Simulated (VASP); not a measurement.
# AlGa3P4 (Amm2) in VASP: a series of runs

The runs below take AlGa3P4 through single point, with PBE.

Everything below comes from runs of VASP 6.6.1. Logs are shortened: lines on timing, memory, paths and dates and some standing lists are left out, and cuts for length are marked.

### 1 The cell of the first run

The structure is orthorhombic, space group Amm2 (No. 38). Conventional cell: a = 3.818 Å, b = 7.630 Å, c = 10.780 Å, α = 90.00°, β = 90.00°, γ = 90.00°. Within 3.1 Å of Al (site symmetry mm2) lie 4 P at 2.33 Å. Within 3.1 Å of Ga (site symmetry m) lie 4 P at 2.34 Å. Within 3.1 Å of Ga (site symmetry mm2) lie 4 P at 2.34 Å. P (site symmetry mm2) has 2 Al at 2.33 Å and 2 Ga at 2.34 Å within 3.1 Å. P (site symmetry m) has 1 Al at 2.33 Å and 3 Ga at 2.34 Å within 3.1 Å. Within 3.1 Å of P (site symmetry mm2) lie 4 Ga at 2.34 Å.

### 2 Single point, PBE (19.63 Å³/atom)

The input, INCAR:

```
ALGO = Normal ; EDIFF = 1E-6
ENCUT = 520 ; GGA = PE
ISIF = 2 ; ISMEAR = 0
LASPH = True ; LCHARG = True
LELF = True ; LREAL = False
LVHAR = True ; LWAVE = False
NBANDS = 41 ; NELM = 100
PREC = Accurate ; SIGMA = 0.01
```

The input, KPOINTS:

```
k-points
0
Gamma
  6 4 4
```

The input, POSCAR:

```
AlGa3P4
1.0
    3.8178272952      0.0000000000      0.0000000000
    0.0000000000      3.8148587158      5.3899396359
    0.0000000000     -3.8148587158      5.3899396359
Al Ga P
1 3 4
Direct
    0.0000000000      0.0002646483      0.0002646483
    0.5000000000      0.0001489127      0.4998887047
    0.5000000000      0.4998887047      0.0001489127
    0.0000000000      0.4998548039      0.4998548039
    0.5000000000      0.1244269174      0.1244269174
    0.0000000000      0.1246713328      0.6258108441
    0.0000000000      0.6258108441      0.1246713328
    0.5000000000      0.6249338362      0.6249338362
```

Potentials or basis: VASP PAW PBE potentials, release 64 (Al, Ga_d, P).

Command:

```bash
> cat potpaw_PBE.64/Al/POTCAR potpaw_PBE.64/Ga_d/POTCAR potpaw_PBE.64/P/POTCAR > POTCAR
> mpirun -np 1 vasp_std > vasp.out
```

OUTCAR:

```text
EDIFF = 1E-6
   ENCUT = 520
   GGA = PE
   ISIF = 2
   ISMEAR = 0
   LASPH = True
   LREAL = False
   NELM = 100
   PREC = Accurate

 ion  position               nearest neighbor table
   1  0.000  0.000  0.000-   5 2.33   5 2.33   7 2.33   6 2.33
   2  0.500  0.000  0.500-   8 2.34   6 2.34   6 2.34   5 2.34
   3  0.500  0.500  0.000-   8 2.34   7 2.34   7 2.34   5 2.34
   4  0.000  0.500  0.500-   6 2.34   7 2.34   8 2.34   8 2.34
   5  0.500  0.124  0.124-   1 2.33   1 2.33   3 2.34   2 2.34
   6  0.000  0.125  0.626-   1 2.33   4 2.34   2 2.34   2 2.34
   7  0.000  0.626  0.125-   1 2.33   4 2.34   3 2.34   3 2.34
   8  0.500  0.625  0.625-   2 2.34   3 2.34   4 2.34   4 2.34

  LATTYP: Found a base centered orthorhombic cell.
 ALAT       =     7.6297174316
 B/A-ratio  =     1.4128805383
 C/A-ratio  =     0.5003890812

  Lattice vectors:

 A1 = (   0.0000000000,   3.8148587158,  -5.3899396359)
 A2 = (   0.0000000000,   3.8148587158,   5.3899396359)
 A3 = (   3.8178272952,   0.0000000000,   0.0000000000)

Analysis of symmetry for initial positions (statically):
=====================================================================
 Subroutine PRICEL returns:
 Original cell was already a primitive cell.

 Routine SETGRP: Setting up the symmetry group for a
 base centered orthorhombic supercell.

 Subroutine GETGRP returns: Found  4 space group operations
 (whereof  4 operations were pure point group operations)
 out of a pool of  8 trial point group operations.

The static configuration has the point symmetry C_2v.

Analysis of symmetry for dynamics (positions and initial velocities):
=====================================================================
 Subroutine PRICEL returns:
 Original cell was already a primitive cell.

 Routine SETGRP: Setting up the symmetry group for a
 base centered orthorhombic supercell.

 Subroutine GETGRP returns: Found  4 space group operations
 (whereof  4 operations were pure point group operations)
 out of a pool of  8 trial point group operations.

The dynamic configuration has the point symmetry C_2v.

 Subroutine INISYM returns: Found  4 space group operations
 (whereof  4 operations are pure point group operations),
 and found     1 'primitive' translations

----------------------------------------------------------------------------------------

                                     Primitive cell

  volume of cell :     157.0032

  direct lattice vectors                    reciprocal lattice vectors
     3.817827295  0.000000000  0.000000000     0.261929082  0.000000000  0.000000000
     0.000000000  3.814858716  5.389939636     0.000000000  0.131066453  0.092765417
     0.000000000 -3.814858716  5.389939636     0.000000000 -0.131066453  0.092765417

  length of vectors
     3.817827295  6.603377643  6.603377643     0.261929082  0.160573465  0.160573465

  position of ions in fractional coordinates (direct lattice)
     0.000000000  0.000264648  0.000264648
     0.500000000  0.000148913  0.499888705
     0.500000000  0.499888705  0.000148913
     0.000000000  0.499854804  0.499854804
     0.500000000  0.124426917  0.124426917
     0.000000000  0.124671333  0.625810844
     0.000000000  0.625810844  0.124671333
     0.500000000  0.624933836  0.624933836

  ion indices of the primitive-cell ions
   primitive index   ion index
                 1           1
                 2           2
                 3           3
                 4           4
                 5           5
                 6           6
                 7           7
                 8           8

----------------------------------------------------------------------------------------

 KPOINTS: k-points

Automatic generation of k-mesh.
 Grid dimensions read from file:
 generate k-points for:    6    4    4

 Generating k-lattice:

  Cartesian coordinates                     Fractional coordinates (reciprocal lattice)
     0.043654847  0.000000000  0.000000000     0.166666667  0.000000000  0.000000000
     0.000000000  0.032766613  0.023191354     0.000000000  0.250000000  0.000000000
     0.000000000 -0.032766613  0.023191354     0.000000000  0.000000000  0.250000000

  Length of vectors
     0.043654847  0.040143366  0.040143366

  Shift w.r.t. Gamma in fractional coordinates (k-lattice)
     0.000000000  0.000000000  0.000000000

 Subroutine IBZKPT returns following result:
 ===========================================

 Found     28 irreducible k-points:

 Following reciprocal coordinates:
            Coordinates               Weight
  0.000000  0.000000  0.000000      1.000000
  0.166667  0.000000  0.000000      2.000000
  0.333333  0.000000  0.000000      2.000000
  0.500000  0.000000  0.000000      1.000000
  0.000000  0.250000  0.000000      4.000000
  0.166667  0.250000  0.000000      8.000000
[... 16 lines left out ...]
  0.333333 -0.250000  0.250000      4.000000
  0.500000 -0.250000  0.250000      2.000000
 [... further k-points ...]
   k-points           NKPTS =     28   k-points in BZ     NKDIM =     28   number of bands    NBANDS=     41
   number of dos      NEDOS =    301   number of ions     NIONS =      8
   total plane-waves  NPLWV =  70000
   dimension x,y,z NGX =    28 NGY =   50 NGZ =   50
   dimension x,y,z NGXF=    56 NGYF=  100 NGZF=  100
   ions per type =               1   3   4
   NGX,Y,Z   is equivalent  to a cutoff of  12.19, 12.59, 12.59 a.u.
   NGXF,Y,Z  is equivalent  to a cutoff of  24.39, 25.18, 25.18 a.u.
 SYSTEM =  unknown system
   PREC   = accura    normal or accurate (medium, high low for compatibility)
   ISTART =      0    job   : 0-new  1-cont  2-samecut
   ICHARG =      2    charge: 1-file 2-atom 10-const
   ISPIN  =      1    spin polarized calculation?
   LNONCOLLINEAR =      F non collinear calculations
   LSORBIT =      F    spin-orbit coupling
   LASPH  =      T    aspherical Exc in radial PAW
   ENCUT  =  520.0 eV  38.22 Ry    6.18 a.u.   7.10 12.28 12.28*2*pi/ulx,y,z
   NELM   =    100;   NELMIN=  2; NELMDL= -5     # of ELM steps
   EDIFF  = 0.1E-05   stopping-criterion for ELM
   LREAL  =      F    real-space projection
[... 7 lines left out ...]
   TEBEG  =    0.0;   TEEND  =   0.0 temperature during run
   PSTRESS=    0.0 pullay stress
   NELECT =      62.0000    total number of electrons
   NUPDOWN=      -1.0000    fix difference up-down
   EMIN   =  10.00;   EMAX   =-10.00  energy-range for DOS
   EFERMI =   0.00;   METHOD = LEGACY
   ISMEAR =     0;   SIGMA  =   0.01  broadening in eV -4-tet -1-fermi 0-gaus
   EFERMI_NEDOS =   21; number of points for ismear=-14 and -15
   IALGO  =     38    algorithm
   IMIX   =      4    mixing-type and parameters
     AMIX     =   0.40;   BMIX     =  1.00
     AMIX_MAG =   1.60;   BMIX_MAG =  1.00
  volume/ion in A,a.u.               =      19.63       132.44
  Fermi-wavevector in a.u.,A,eV,Ry     =   1.201072  2.269698 19.627423  1.442575
  Thomas-Fermi vector in A             =   2.336891
   LORBIT       =      0    0 simple, 1 ext, 2 COOP (PROOUT), +10 PAW based schemes
   GGA     = PE    functional components
   LHFCALC =     F    Hartree Fock is set to
   AEXX    =    0.0000 exact exchange contribution
   IVDW    =     0    specifies the selected vdW correction
   LEPSILON=     F    determine dielectric tensor
   LRPA    =     F    only Hartree local field effects (RPA)
 non-spin polarized calculation
 Gauss-broadening in eV      SIGMA  =   0.01
  energy-cutoff  :      520.00
  volume of cell :      157.00
 maximum number of plane-waves:      4260
   NGX = 15   NGY = 25   NGZ = 25

 number of electron      62.0000026 magnetization

 Free energy of the ion-electron system (eV)
  ---------------------------------------------------
  ext. energy  EPLUGINS =         0.00000000
  ---------------------------------------------------
  free energy    TOTEN  =       -37.57088261 eV

  energy without entropy =      -37.57088261  energy(sigma->0) =      -37.57088261

 E-fermi :   4.9997     XC(G=0):  -9.8183

 val. band max:        4.9581625954   @ k =   0.0000   0.0000   0.0000
 cond. band min:       6.4831519488   @ k =   0.5000   0.5000   0.5000
 fundamental gap:      1.5249893534
 Fermi energy:         4.9996663851

 k-point     1 :       0.0000    0.0000    0.0000
  band No.  band energies     occupation
      1      -9.6456      2.00000
      2      -9.5953      2.00000
      3      -9.5883      2.00000
      4      -9.5260      2.00000
      5      -9.5213      2.00000
      6      -9.5180      2.00000
[... 33 lines left out ...]
     40       9.5766      0.00000
     41       9.6184      0.00000

 k-point     2 :       0.1667    0.0000    0.0000
  band No.  band energies     occupation
      1      -9.6398      2.00000
      2      -9.5926      2.00000
      3      -9.5905      2.00000
      4      -9.5386      2.00000
      5      -9.5165      2.00000
      6      -9.5102      2.00000
[... 33 lines left out ...]
     40       9.3642      0.00000
     41      10.0326      0.00000

 k-point     3 :       0.3333    0.0000    0.0000
  band No.  band energies     occupation
      1      -9.6335      2.00000
      2      -9.6013      2.00000
      3      -9.5926      2.00000
      4      -9.5561      2.00000
      5      -9.5095      2.00000
      6      -9.4998      2.00000
[... 33 lines left out ...]
     40      10.9530      0.00000
     41      11.1758      0.00000

 k-point     4 :       0.5000    0.0000    0.0000
  band No.  band energies     occupation
      1      -9.6334      2.00000
      2      -9.6084      2.00000
      3      -9.5972      2.00000
      4      -9.5590      2.00000
      5      -9.5030      2.00000
      6      -9.4989      2.00000
[... 825 lines left out ...]
     40      10.7654      0.00000
     41      10.8170      0.00000

 k-point    23 :       0.3333   -0.2500    0.2500
  band No.  band energies     occupation
      1      -9.6320      2.00000
      2      -9.6113      2.00000
      3      -9.5902      2.00000
      4      -9.5551      2.00000
      5      -9.4995      2.00000
      6      -9.4963      2.00000
[... 33 lines left out ...]
     40      11.0720      0.00000
     41      11.2313      0.00000

 k-point    24 :       0.5000   -0.2500    0.2500
  band No.  band energies     occupation
      1      -9.6369      2.00000
      2      -9.6209      2.00000
      3      -9.5950      2.00000
      4      -9.5565      2.00000
      5      -9.4942      2.00000
      6      -9.4910      2.00000
[... 33 lines left out ...]
     40      11.6176      0.00000
     41      11.6453      0.00000

 [... further k-points ...]

------------------------ aborting loop because EDIFF is reached ----------------------------------------

  FORCE on cell =-STRESS in cart. coord.  units (eV):
  Direction    XX          YY          ZZ          XY          YZ          ZX
  --------------------------------------------------------------------------------------
  -------------------------------------------------------------------------------------
  Total        5.3490728      5.3765203      5.3531049      0.0000000      0.0000000      0.0000000
  in kB       54.5858982     54.8659921     54.6270444      0.0000000      0.0000000      0.0000000
  external PRESSURE =      54.6929782 kB  Pullay stress =       0.0000000 kB

 VOLUME and BASIS-vectors are now :
 -----------------------------------------------------------------------------
  energy-cutoff  :      520.00
  volume of cell :      157.00
      direct lattice vectors                 reciprocal lattice vectors
     3.817827295  0.000000000  0.000000000     0.261929082  0.000000000  0.000000000
     0.000000000  3.814858716  5.389939636     0.000000000  0.131066453  0.092765417
     0.000000000 -3.814858716  5.389939636     0.000000000 -0.131066453  0.092765417

 POSITION                                       TOTAL-FORCE (eV/Angst)
 -----------------------------------------------------------------------------------
      0.00000      0.00000      0.00285         0.000000      0.000000     -0.000152
      1.90891     -1.90644      2.69517         0.000000     -0.001665      0.001162
      1.90891      1.90644      2.69517         0.000000      0.001665      0.001162
      0.00000      0.00000      5.38837         0.000000      0.000000      0.003245
      1.90891      0.00000      1.34131         0.000000      0.000000      0.023119
      0.00000     -1.91178      4.04505         0.000000      0.015408     -0.013330
      0.00000      1.91178      4.04505         0.000000     -0.015408     -0.013330
      1.90891      0.00000      6.73671         0.000000      0.000000     -0.001876
 -----------------------------------------------------------------------------------
    total drift:                                0.000000     -0.000001      0.000698

  FREE ENERGIE OF THE ION-ELECTRON SYSTEM (eV)
  ---------------------------------------------------
  free  energy   TOTEN  =       -37.5708826146 eV

  energy  without entropy=      -37.5708826146  energy(sigma->0) =      -37.57088261
```

It took 5.1 min on 1 thread of Intel Xeon 8259CL, shared host; peak memory 0.33 GiB.

Results:

```yaml
Free_energy: -37.5709 eV
Pressure: 5.5 GPa
Largest_force: 0.023 eV/Å
Band_gap_on_the_k_mesh: 1.52 eV (least direct gap 1.58 eV)
```

Forces on the atoms (eV/Å):
```
Al   0.000  0.000  0.000
Ga   0.000 -0.002  0.001
Ga   0.000  0.002  0.001
Ga   0.000  0.000  0.003
P    0.000  0.000  0.023
P    0.000  0.015 -0.013
P    0.000 -0.015 -0.013
P    0.000  0.000 -0.002
```

Levels at points of the mesh, in eV from the valence-band top:
| k point | band 27 | band 28 | band 29 | band 30 | band 31 | band 32 | band 33 | band 34 | band 35 | band 36 |
| --- | --- | --- | --- | --- | --- | --- | --- | --- | --- | --- |
| (0.00, 0.00, 0.00) | -1.05 | -1.04 | -0.01 | -0.01 | 0.00 | 1.58 | 1.78 | 1.82 | 2.06 | 2.91 |
| (0.50, 0.00, 0.00) | -3.41 | -3.38 | -3.36 | -1.17 | -1.15 | 3.33 | 3.35 | 4.59 | 4.59 | 5.14 |
| (0.00, 0.50, 0.00) | -1.97 | -0.72 | -0.72 | -0.56 | -0.55 | 2.36 | 2.40 | 2.54 | 2.84 | 4.82 |
| (0.50, 0.50, 0.00) | -3.07 | -2.04 | -1.99 | -1.96 | -1.94 | 2.24 | 2.55 | 2.57 | 2.76 | 4.96 |
| (0.00, 0.50, 0.50) | -1.71 | -1.59 | -1.58 | -1.17 | -1.15 | 2.20 | 2.38 | 3.34 | 3.41 | 3.86 |
| (0.50, 0.50, 0.50) | -2.62 | -1.10 | -1.08 | -1.04 | -1.04 | 1.53 | 1.57 | 1.68 | 1.85 | 1.86 |

Caveat: the cell stands under pressure.

### 3 Single point, PBE (20.25 Å³/atom)

This run uses another cell than the first one, of 20.25 Å³/atom.

The input, INCAR:

```
PREC = Accurate ; ENCUT = 520
EDIFF = 1E-7 ; ISMEAR = 0
SIGMA = 0.01 ; LREAL = False
LASPH = True ; NELM = 80
ALGO = Normal ; ISIF = 2
LWAVE = False ; LCHARG = False
GGA = PE ; NBANDS = 41
```

The input, KPOINTS:

```
Automatic mesh
0
Gamma
  6 4 4
```

Edit POSCAR of step 2 so:

```diff
@@ -2,5 +2,5 @@
 1.0
-    3.8178272952      0.0000000000      0.0000000000
-    0.0000000000      3.8148587158      5.3899396359
-    0.0000000000     -3.8148587158      5.3899396359
+    3.8580179044      0.0000000000      0.0000000000
+    0.0000000000      3.8550180745      5.4466800122
+    0.0000000000     -3.8550180745      5.4466800122
 Al Ga P
```

Potentials or basis: VASP PAW PBE potentials, release 64 (Al, Ga_d, P).

Command:

```bash
> cat potpaw_PBE.64/Al/POTCAR potpaw_PBE.64/Ga_d/POTCAR potpaw_PBE.64/P/POTCAR > POTCAR
> mpirun -np 1 vasp_std > vasp.out
```

Run time: 5.7 min. Hardware: 1 thread of Intel Xeon 8259CL, shared host; peak memory 0.34 GiB.

It converged, with:

* Free energy: -37.6952 eV
* Pressure: 2.5 GPa
* Largest force: 0.009 eV/Å
* Band gap on the k mesh: 1.56 eV (least direct gap 1.63 eV)

Forces on the atoms (eV/Å):
```
Al   0.000  0.000  0.000
Ga   0.000  0.000  0.001
Ga   0.000  0.000  0.001
Ga   0.000  0.000  0.001
P    0.000  0.000  0.009
P    0.000  0.006 -0.005
P    0.000 -0.006 -0.005
P    0.000  0.000 -0.001
```

Levels at points of the mesh, in eV from the valence-band top:
```
           k point  band 27  band 28  band 29  band 30  band 31  band 32  band 33  band 34  band 35  band 36
(0.00, 0.00, 0.00)    -1.01    -1.00    -0.01    -0.01     0.00     1.63     1.72     1.78     1.88     2.74
(0.50, 0.00, 0.00)    -3.27    -3.25    -3.23    -1.13    -1.10     3.29     3.30     4.58     4.58     5.00
(0.00, 0.50, 0.00)    -1.89    -0.69    -0.69    -0.54    -0.53     2.28     2.33     2.55     2.79     4.80
(0.50, 0.50, 0.00)    -2.97    -1.96    -1.91    -1.88    -1.87     2.26     2.56     2.58     2.78     4.90
(0.00, 0.50, 0.50)    -1.64    -1.53    -1.52    -1.12    -1.11     2.23     2.41     3.28     3.37     3.82
(0.50, 0.50, 0.50)    -2.52    -1.06    -1.04    -1.00    -1.00     1.56     1.64     1.72     1.79     1.82
```

### 4 Single point, PBE

This run uses another cell than the first one, of 20.33 Å³/atom.

The input, INCAR:

```
SYSTEM = AlGa3P4
ALGO     = Normal         ! electronic algorithm
EDIFF    = 1E-6           ! SCF threshold, eV
ENCUT    = 520            ! plane-wave cutoff, eV
GGA      = PE             ! functional
ISIF     = 2              ! what is computed and relaxed
ISMEAR   = 0              ! smearing method
LASPH    = .TRUE.         ! aspherical terms in the spheres
LCHARG   = .FALSE.        ! write CHGCAR
LREAL    = .FALSE.        ! projectors in reciprocal space
LWAVE    = .FALSE.        ! write WAVECAR
NBANDS   = 41             ! bands
NELM     = 80             ! most SCF steps
PREC     = Accurate       ! precision mode
SIGMA    = 0.01           ! smearing width, eV
```

The input, KPOINTS:

```
k-points
0
G
  6 4 4
  0 0 0
```

The input, POSCAR:

```
AlGa3P4
1.0
    3.8623011276      0.0000000000      0.0000000000
    0.0000000000      3.8602667611      5.4550963311
    0.0000000000     -3.8602667611      5.4550963311
Al Ga P
1 3 4
Direct
    0.0000000000      0.0002908353      0.0002908353
    0.5000000000      0.0001822130      0.4998444587
    0.5000000000      0.4998444587      0.0001822130
    0.0000000000      0.4998093644      0.4998093644
    0.5000000000      0.1249603748      0.1249603748
    0.0000000000      0.1248942269      0.6250830407
    0.0000000000      0.6250830407      0.1248942269
    0.5000000000      0.6249354864      0.6249354864
```

Command:

```bash
> cat potpaw_PBE.64/Al/POTCAR potpaw_PBE.64/Ga_d/POTCAR potpaw_PBE.64/P/POTCAR > POTCAR
> mpirun -np 1 vasp_std > vasp.out
```

It took 5.5 min on 1 thread of Intel Xeon 8259CL, shared host; peak memory 0.34 GiB.

The run converged. Its results:

- Free energy: -37.7042 eV
- Pressure: 2.1 GPa
- Largest force: 0.075 eV/Å
- Band gap on the k mesh: 1.57 eV (least direct gap 1.64 eV)

Forces on the atoms (eV/Å):
```
Al   0.000  0.000 -0.011
Ga   0.000 -0.012  0.000
Ga   0.000  0.012  0.000
Ga   0.000  0.000  0.008
P    0.000  0.000 -0.075
P    0.000 -0.054  0.039
P    0.000  0.054  0.039
P    0.000  0.000 -0.001
```

Levels at points of the mesh, in eV from the valence-band top:
```
           k point  band 29  band 30  band 31  band 32  band 33  band 34
(0.00, 0.00, 0.00)    -0.01    -0.01     0.00     1.64     1.71     1.79
(0.50, 0.00, 0.00)    -3.21    -1.12    -1.10     3.27     3.30     4.58
(0.00, 0.50, 0.00)    -0.68    -0.53    -0.53     2.26     2.33     2.54
(0.50, 0.50, 0.00)    -1.91    -1.88    -1.85     2.27     2.55     2.58
(0.00, 0.50, 0.50)    -1.51    -1.11    -1.11     2.23     2.41     3.27
(0.50, 0.50, 0.50)    -1.04    -1.01    -1.00     1.57     1.64     1.73
```

(Continued in part 2 of 2.)
